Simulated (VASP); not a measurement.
Set up this calculation in VASP 6.6.1, as the native input.

```
Task                   : single point
Functional             : PBE
Potentials or basis    : VASP PAW PBE potentials, release 64 (Zr_sv, Ti_sv, N)
Cutoff                 : 520 eV
k mesh                 : 4 × 4 × 4
Occupations            : gaussian, width 0.1 eV
Spin                   : collinear spin
Starting moments       : [0.0, 0.0, 0.0, 1.0, 0.0, 0.0, 0.0, 0.0] μB
Dipole correction      : no
Further INCAR settings : ALGO = Normal; EDIFF = 1e-06; NBANDS = 48
```

The structure of Zr3TiN4 lies in POSCAR:

```
Zr3TiN4
1.0
    4.5272824000      0.0000000000      0.0000000000
    0.0000000000      4.5272824000      0.0000000000
    0.0000000000      0.0000000000      4.5272824000
Zr Ti N
3 1 4
Direct
    0.0000000000      0.0000000000      0.5000000000
    0.5000000000      0.0000000000      0.0000000000
    0.0000000000      0.5000000000      0.0000000000
    0.5000000000      0.5000000000      0.5000000000
    0.5000000000      0.5000000000      0.0000000000
    0.0000000000      0.5000000000      0.5000000000
    0.5000000000      0.0000000000      0.5000000000
    0.0000000000      0.0000000000      0.0000000000
```

These files were run (other wordings do the same):

INCAR

```
ALGO = Normal ; EDIFF = 1E-6
ENCUT = 520 ; GGA = PE
ISIF = 2 ; ISMEAR = 0
ISPIN = 2 ; LASPH = True
LCHARG = False ; LMAXMIX = 4
LORBIT = 11 ; LREAL = False
LWAVE = False ; MAGMOM = 0 0 0 1 0 0 0 0
NBANDS = 48 ; NELM = 150
PREC = Accurate ; SIGMA = 0.1
```

KPOINTS

```
k-points
0
Gamma
  4 4 4
```

Potentials or basis: VASP PAW PBE potentials, release 64 (Zr_sv, Ti_sv, N).

Run with:

```bash
$ cat potpaw_PBE.64/Zr_sv/POTCAR potpaw_PBE.64/Ti_sv/POTCAR potpaw_PBE.64/N/POTCAR > POTCAR
$ mpirun -np 1 vasp_std > vasp.out
```

It gave:

```
Pressure                                              : 0.1 GPa
Band gap on the k mesh                                : zero (filled and empty bands overlap)
Net moment                                            : 0.00 μB per cell
Valence electrons inside the program's atomic spheres : Zr 9.88; Ti 10.19; N 3.71, 3.75 (each value once)
```

Run time: 2.4 min on 1 thread of Intel(R) Xeon(R) Platinum 8259CL CPU @ 2.50GHz (Skylake/Cascade Lake) (shared host), peak memory 0.27 GiB.
